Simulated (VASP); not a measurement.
# Ti16Si32H (a cell with a defect) in VASP: notebook

Runs on Ti16Si32H (a cell with a defect). Level: PBE. Tasks: single point.

All numbers are computed with VASP 6.6.1; they aren't measurements. Logs are shortened: lines on timing, memory, paths and dates and some standing lists are left out, and cuts for length are marked.

### 1 The cell of the first run

The cell holds a defect, 49 atoms: a = 9.568 Å, b = 9.568 Å, c = 9.814 Å, α = 104.25°, β = 104.25°, γ = 119.67°.

### 2 Single point, PBE

The input, INCAR:

```
PREC = Accurate
ENCUT = 520
EDIFF = 1E-6
ISMEAR = 1
SIGMA = 0.1
LREAL = Auto
LASPH = True
NELM = 60
ALGO = Normal
ISIF = 2
LWAVE = False
LCHARG = False
GGA = PE
NBANDS = 190
LUSENCCL = False
```

The input, KPOINTS:

```
Automatic mesh
0
Gamma
  2 2 2
```

The input, POSCAR:

```
Ti16Si32H
1.0
    4.8081252000      8.2721766700      0.0000000000
    4.8081252000     -8.2721766700      0.0000000000
   -4.8081252000      0.0000000000     -8.5559772600
Ti Si H
16 32 1
Direct
    0.2528102316      0.2529410316      0.0006600064
    0.3772355526      0.1287832912      0.2506598527
    0.2530655715      0.2528136426      0.5010078767
    0.3777812011      0.1276943035      0.7506735706
    0.2521500196      0.7520420269      0.0008489971
    0.3838778967      0.6281987182      0.2502403799
    0.2504364857      0.7531990796      0.4996975646
    0.3781558912      0.6278890729      0.7505229157
    0.7494189442      0.2507744924     -0.0016028561
    0.8776832965      0.1270334678      0.2512748614
    0.7529380037      0.2528750620      0.5009834493
    0.8781797492      0.1284490257      0.7516264717
    0.7522808644      0.7526175352      0.0001667840
    0.8783917386      0.6278791973      0.2508678944
    0.7527251903      0.7529414575      0.5006761787
    0.8779264403      0.6277179302      0.7512962932
    0.4177837904      0.0829617586     -0.0008765802
    0.0843400302      0.4199185739      0.0034010142
    0.0194927713      0.4436864437      0.2520391224
    0.2095343453      0.2948708932      0.2500318707
    0.4226482868      0.0872481725      0.5020555653
    0.0852452505      0.4176976520      0.5035210905
    0.0449836433      0.4594120503      0.7525554129
    0.2100648059      0.2954391914      0.7508640807
    0.4203084154      0.5843929187     -0.0011227239
    0.0845377667      0.9206150504      0.0001567325
    0.0447868835      0.9608825258      0.2503806327
    0.2095794409      0.8060490518      0.2499562511
    0.4262420836      0.5834174018      0.5031641470
    0.0842183783      0.9214466286      0.5012024775
    0.0453534872      0.9600440580      0.7509692703
    0.2084136463      0.7937283940      0.7505356554
    0.9199161648      0.0846922237      0.0009005400
    0.5848920685      0.4206287730      0.0004396926
    0.5469998234      0.4595535527      0.2502103424
    0.7022783011      0.2917602312      0.2492342996
    0.9205228349      0.0843776126      0.5012777465
    0.5852372305      0.4207999785      0.5015072936
    0.5455005139      0.4601759339      0.7513220062
    0.7105491777      0.2960252698      0.7506291572
    0.9201218284      0.5843621957      0.0004094214
    0.5844016405      0.9197069792      0.0004075513
    0.5453488573      0.9603565556      0.2507281091
    0.7118958068      0.7963480650      0.2507870153
    0.9185490931      0.5845195976      0.5009179980
    0.5871502591      0.9220769792      0.5015538108
    0.5446583283      0.9587621533      0.7496670228
    0.7118664546      0.7973016463      0.7518980947
    0.2328701966      0.6167586369      0.3275161814
```

Potentials or basis: VASP PAW PBE potentials, release 64 (Ti_sv, Si, H).

Command:

```console
$ cat potpaw_PBE.64/Ti_sv/POTCAR potpaw_PBE.64/Si/POTCAR potpaw_PBE.64/H/POTCAR > POTCAR
$ mpirun -np 1 vasp_std > vasp.out
```

OUTCAR:

```text
PREC = Accurate
   ENCUT = 520
   EDIFF = 1E-6
   ISMEAR = 1
   LREAL = Auto
   LASPH = True
   NELM = 60
   ISIF = 2
   GGA = PE

 ion  position               nearest neighbor table
   1  0.253  0.253  0.001-  20 2.55  24 2.55  31 2.55  35 2.56  26 2.76  34 2.76  25 2.76  33 2.77
                            17 2.77  18 2.78
   2  0.377  0.129  0.251-  38 2.55  26 2.56  17 2.56  21 2.56  28 2.68  36 2.71  35 2.75  20 2.76
                            27 2.76  43 2.78
   3  0.253  0.253  0.501-  27 2.55  24 2.55  39 2.55  20 2.56  29 2.74  22 2.75  30 2.76  38 2.76
                            37 2.77  21 2.77
   4  0.378  0.128  0.751-  17 2.55  21 2.55  34 2.55  30 2.55  39 2.76  31 2.77  40 2.77  24 2.77
                            32 2.78  47 2.78
   5  0.252  0.752  0.001-  23 2.54  28 2.55  32 2.55  43 2.55  17 2.76  41 2.76  42 2.76  18 2.77
                            25 2.78  26 2.78
   6  0.384  0.628  0.250-  49 1.76  25 2.54  46 2.57  18 2.57  29 2.59  44 2.73  35 2.74  43 2.76
                            20 2.77  28 2.91
   7  0.250  0.753  0.500-  49 1.77  32 2.56  47 2.56  28 2.60  19 2.63  45 2.76  30 2.77  21 2.77
                            46 2.79  22 2.81  29 2.86
   8  0.378  0.628  0.751-  22 2.54  25 2.54  42 2.55  29 2.55  47 2.75  24 2.77  48 2.77  39 2.77
                            32 2.78  23 2.78
   9  0.749  0.251  0.998-  19 2.48  40 2.54  47 2.54  36 2.58  17 2.76  42 2.76  18 2.76  41 2.77
[... 64 lines left out ...]
                            34 2.79  26 2.80
  42  0.584  0.920  0.000-  43 2.54  47 2.54   8 2.55  10 2.56  17 2.73   9 2.76   5 2.76  13 2.77
                            25 2.78  33 2.79
  43  0.545  0.960  0.251-  42 2.54  46 2.54  11 2.55   5 2.55  44 2.73   6 2.76  10 2.76  36 2.76
                             2 2.78  28 2.79
  44  0.712  0.796  0.251-  37 2.53  13 2.55  15 2.56  25 2.56   6 2.73  43 2.73  10 2.75  27 2.77
                            14 2.77  35 2.80
  45  0.919  0.585  0.501-  32 2.54  16 2.55  14 2.56  36 2.56  11 2.76  22 2.76   7 2.76  15 2.76
                            38 2.77  30 2.80  19 3.09
  46  0.587  0.922  0.502-  47 2.53  43 2.54  12 2.55   6 2.57  21 2.73  11 2.75  15 2.77  37 2.77
                             7 2.79  29 2.82
  47  0.545  0.959  0.750-  46 2.53   9 2.54  42 2.54   7 2.56  48 2.72   8 2.75  12 2.77   4 2.78
                            32 2.80  40 2.80
  48  0.712  0.797  0.752-  29 2.52  33 2.52  13 2.55  15 2.56  47 2.72  12 2.75   8 2.77  31 2.78
                            16 2.78  39 2.80
  49  0.233  0.617  0.328-  19 1.66   6 1.76   7 1.77

  LATTYP: Found a face centered orthorhombic cell.
 ALAT       =     9.6162504000
 B/A-ratio  =     1.7204578346
 C/A-ratio  =     1.7794830426

  Lattice vectors:

 A1 = (   0.0000000000,  -8.2721766700,  -8.5559772600)
 A2 = (   4.8081252000,   0.0000000000,  -8.5559772600)
 A3 = (   4.8081252000,  -8.2721766700,   0.0000000000)

Analysis of symmetry for initial positions (statically):
=====================================================================
 Subroutine PRICEL returns:
 Original cell was already a primitive cell.

 Routine SETGRP: Setting up the symmetry group for a
 face centered orthorhombic supercell.

 Subroutine GETGRP returns: Found  1 space group operations
 (whereof  1 operations were pure point group operations)
 out of a pool of  8 trial point group operations.

The static configuration has the point symmetry C_1 .

Analysis of symmetry for dynamics (positions and initial velocities):
=====================================================================
 Subroutine PRICEL returns:
 Original cell was already a primitive cell.

 Routine SETGRP: Setting up the symmetry group for a
 face centered orthorhombic supercell.

 Subroutine GETGRP returns: Found  1 space group operations
 (whereof  1 operations were pure point group operations)
 out of a pool of  8 trial point group operations.

The dynamic configuration has the point symmetry C_1 .

 Subroutine INISYM returns: Found  1 space group operations
 (whereof  1 operations are pure point group operations),
 and found     1 'primitive' translations

----------------------------------------------------------------------------------------

                                     Primitive cell

  volume of cell :     680.6051

  direct lattice vectors                    reciprocal lattice vectors
[... 111 lines left out ...]

 KPOINTS: Automatic mesh

Automatic generation of k-mesh.
 Grid dimensions read from file:
 generate k-points for:    2    2    2

 Generating k-lattice:

  Cartesian coordinates                     Fractional coordinates (reciprocal lattice)
     0.051995318  0.030221792 -0.029219339     0.500000000  0.000000000  0.000000000
     0.051995318 -0.030221792 -0.029219339     0.000000000  0.500000000  0.000000000
     0.000000000  0.000000000 -0.058438678     0.000000000  0.000000000  0.500000000

  Length of vectors
     0.066862842  0.066862842  0.058438678

  Shift w.r.t. Gamma in fractional coordinates (k-lattice)
     0.000000000  0.000000000  0.000000000

 Subroutine IBZKPT returns following result:
 ===========================================

 Found      8 irreducible k-points:

 Following reciprocal coordinates:
            Coordinates               Weight
  0.000000  0.000000  0.000000      1.000000
  0.500000  0.000000  0.000000      1.000000
  0.000000  0.500000  0.500000      1.000000
  0.000000  0.500000  0.000000      1.000000
  0.500000  0.000000  0.500000      1.000000
  0.500000  0.500000  0.000000      1.000000
  0.000000  0.000000  0.500000      1.000000
  0.500000  0.500000  0.500000      1.000000
   k-points           NKPTS =      8   k-points in BZ     NKDIM =      8   number of bands    NBANDS=    190
   number of dos      NEDOS =    301   number of ions     NIONS =     49
   total plane-waves  NPLWV = 414720
   dimension x,y,z NGX =    72 NGY =   72 NGZ =   80
   dimension x,y,z NGXF=   144 NGYF=  144 NGZF=  160
   ions per type =              16  32   1
   NGX,Y,Z   is equivalent  to a cutoff of  12.51, 12.51, 13.55 a.u.
   NGXF,Y,Z  is equivalent  to a cutoff of  25.02, 25.02, 27.10 a.u.
 SYSTEM =  unknown system
   PREC   = accura    normal or accurate (medium, high low for compatibility)
   ISTART =      0    job   : 0-new  1-cont  2-samecut
   ICHARG =      2    charge: 1-file 2-atom 10-const
   ISPIN  =      1    spin polarized calculation?
   LNONCOLLINEAR =      F non collinear calculations
   LSORBIT =      F    spin-orbit coupling
   LASPH  =      T    aspherical Exc in radial PAW
   ENCUT  =  520.0 eV  38.22 Ry    6.18 a.u.  17.79 17.79 18.25*2*pi/ulx,y,z
   NELM   =     60;   NELMIN=  2; NELMDL= -5     # of ELM steps
   EDIFF  = 0.1E-05   stopping-criterion for ELM
   LREAL  =      T    real-space projection
   EDIFFG = 0.1E-04   stopping-criterion for IOM
   NSW    =      0    number of steps for IOM
   IBRION =     -1    ionic relax: 0-MD 1-quasi-New 2-CG
   NFREE  =      0    steps in history (QN), initial steepest desc. (CG)
   ISIF   =      2    stress and relaxation
   ISYM   =      2    0-nonsym 1-usesym 2-fastsym
   POTIM  = 0.5000    time-step for ionic-motion
   TEBEG  =    0.0;   TEEND  =   0.0 temperature during run
   PSTRESS=    0.0 pullay stress
   NELECT =     321.0000    total number of electrons
   NUPDOWN=      -1.0000    fix difference up-down
   EMIN   =  10.00;   EMAX   =-10.00  energy-range for DOS
   EFERMI =   0.00;   METHOD = LEGACY
   ISMEAR =     1;   SIGMA  =   0.10  broadening in eV -4-tet -1-fermi 0-gaus
   EFERMI_NEDOS =   21; number of points for ismear=-14 and -15
   IALGO  =     38    algorithm
   IMIX   =      4    mixing-type and parameters
     AMIX     =   0.40;   BMIX     =  1.00
     AMIX_MAG =   1.60;   BMIX_MAG =  1.00
  volume/ion in A,a.u.               =      13.89        93.73
  Fermi-wavevector in a.u.,A,eV,Ry     =   1.274319  2.408113 22.094345  1.623889
  Thomas-Fermi vector in A             =   2.407093
   LORBIT       =      0    0 simple, 1 ext, 2 COOP (PROOUT), +10 PAW based schemes
   GGA     = PE    functional components
   LHFCALC =     F    Hartree Fock is set to
   AEXX    =    0.0000 exact exchange contribution
   IVDW    =     0    specifies the selected vdW correction
   LEPSILON=     F    determine dielectric tensor
   LRPA    =     F    only Hartree local field effects (RPA)
 non-spin polarized calculation
 Methfessel and Paxton  Order N= 1 SIGMA  =   0.10
  energy-cutoff  :      520.00
  volume of cell :      680.61
 maximum number of plane-waves:     18342
 NGX is ok and might be reduce to    72

 number of electron     321.0000015 magnetization

 Free energy of the ion-electron system (eV)
  ---------------------------------------------------
  ext. energy  EPLUGINS =         0.00000000
  ---------------------------------------------------
  free energy    TOTEN  =      -328.71308793 eV

  energy without entropy =     -328.71233968  energy(sigma->0) =     -328.71283851

 E-fermi :  10.1824     XC(G=0): -11.6878

 val. band max:       10.1758654368   @ k =   0.5000   0.5000   0.5000
 cond. band min:      10.1910718300   @ k =   0.0000   0.0000   0.0000
 fundamental gap:      0.0152063933
 Fermi energy:        10.1823696915

 k-point     1 :       0.0000    0.0000    0.0000
  band No.  band energies     occupation
      1     -46.3168      2.00000
      2     -46.2714      2.00000
      3     -46.2206      2.00000
      4     -46.2071      2.00000
      5     -46.2026      2.00000
      6     -46.2017      2.00000
[... 1389 lines left out ...]
    171      11.1912     -0.00000
    172      11.2167     -0.00000
 [bands above 172 left out]

------------------------ aborting loop because EDIFF is reached ----------------------------------------

  FORCE on cell =-STRESS in cart. coord.  units (eV):
  Direction    XX          YY          ZZ          XY          YZ          ZX
  --------------------------------------------------------------------------------------
  -------------------------------------------------------------------------------------
  Total        5.1111140      4.5378154     -3.7661259      0.6249642      0.0344172     -0.4265347
  in kB       12.0318100     10.6822372     -8.8656429      1.4711959      0.0810197     -1.0040833
  external PRESSURE =       4.6161348 kB  Pullay stress =       0.0000000 kB

 VOLUME and BASIS-vectors are now :
 -----------------------------------------------------------------------------
  energy-cutoff  :      520.00
  volume of cell :      680.61
      direct lattice vectors                 reciprocal lattice vectors
     4.808125200  8.272176670  0.000000000     0.103990637  0.060443583 -0.058438678
     4.808125200 -8.272176670  0.000000000     0.103990637 -0.060443583 -0.058438678
    -4.808125200  0.000000000 -8.555977260     0.000000000  0.000000000 -0.116877356

 POSITION                                       TOTAL-FORCE (eV/Angst)
 -----------------------------------------------------------------------------------
      2.42854     -0.00108     -0.00565         0.003878     -0.000154     -0.007529
      1.22780      2.05524     -2.14464        -0.003799     -0.003484      0.003377
      0.02342      0.00208     -4.28661        -0.003538     -0.003768     -0.007431
     -1.17894      2.06876     -6.42275         0.002633     -0.000266     -0.003742
      4.82420     -4.13520     -0.00726         0.006485      0.005122      0.002485
      3.66300     -2.02106     -2.14105         0.016617      0.008342      0.002907
[... 41 lines left out ...]
      3.64105     -0.70673     -6.43322        -0.002438      0.006042      0.001552
      2.51038     -3.17559     -2.80222        -0.022340      0.002685      0.004870
 -----------------------------------------------------------------------------------
    total drift:                                0.025490     -0.013370     -0.073974

  FREE ENERGIE OF THE ION-ELECTRON SYSTEM (eV)
  ---------------------------------------------------
  free  energy   TOTEN  =      -328.7130879327 eV

  energy  without entropy=     -328.7123396778  energy(sigma->0) =     -328.71283851
```

It took 4.8 min on 1 × NVIDIA H100 80GB with 1 thread of AMD EPYC 7R13 (Zen 3), shared host; peak memory 2 GiB.

Results:

```
Free energy            : -328.7131 eV
Pressure               : 0.5 GPa
Largest force          : 0.032 eV/Å
Band gap on the k mesh : zero (an odd number of electrons rules out a gap without spin polarisation)
```

Forces on the atoms (eV/Å):
```
Ti   0.004  0.000 -0.008
Ti  -0.004 -0.003  0.003
Ti  -0.004 -0.004 -0.007
Ti   0.003  0.000 -0.004
Ti   0.006  0.005  0.002
Ti   0.017  0.008  0.003
Ti  -0.004 -0.001 -0.023
Ti   0.001 -0.001  0.006
Ti   0.004 -0.003  0.015
Ti   0.009  0.007 -0.002
Ti  -0.002 -0.003 -0.009
Ti  -0.003  0.005  0.002
Ti   0.005  0.001  0.000
Ti   0.007  0.003 -0.004
Ti   0.003 -0.001 -0.001
Ti   0.003 -0.006 -0.006
Si  -0.001  0.005  0.002
Si   0.002 -0.010  0.000
Si   0.008 -0.014 -0.016
Si   0.006  0.009  0.006
Si   0.008  0.009 -0.002
Si  -0.003  0.004 -0.004
Si  -0.001  0.000 -0.001
Si  -0.001  0.002  0.002
Si  -0.003  0.000  0.000
Si   0.000 -0.001  0.007
Si   0.000 -0.003 -0.001
Si  -0.013 -0.027  0.011
Si   0.000 -0.003 -0.003
Si   0.000  0.003 -0.002
Si   0.001 -0.001  0.000
Si   0.001  0.005  0.007
Si   0.000 -0.001  0.000
Si   0.001 -0.003  0.004
Si   0.001  0.003  0.002
Si  -0.006 -0.012  0.004
Si  -0.002  0.000  0.000
Si  -0.001 -0.001 -0.002
Si   0.001  0.001  0.001
Si  -0.003  0.001  0.006
Si  -0.007  0.020  0.000
Si   0.001 -0.005  0.000
Si  -0.007  0.004  0.002
Si  -0.004 -0.003 -0.001
Si   0.001  0.004  0.000
Si  -0.003 -0.002  0.001
Si   0.000 -0.003  0.005
Si  -0.002  0.006  0.002
H   -0.022  0.003  0.005
```

Caveat: the k points lie up to 0.42 Å⁻¹ apart, too coarse for converged energies and pressures of a metal; an odd number of electrons without spin polarisation forces a metal; a magnetic or distorted state may lie lower.

(Part 1 of 2 ends here.)

The gap in the log of VASP goes by the Fermi energy; the results here count the filled bands.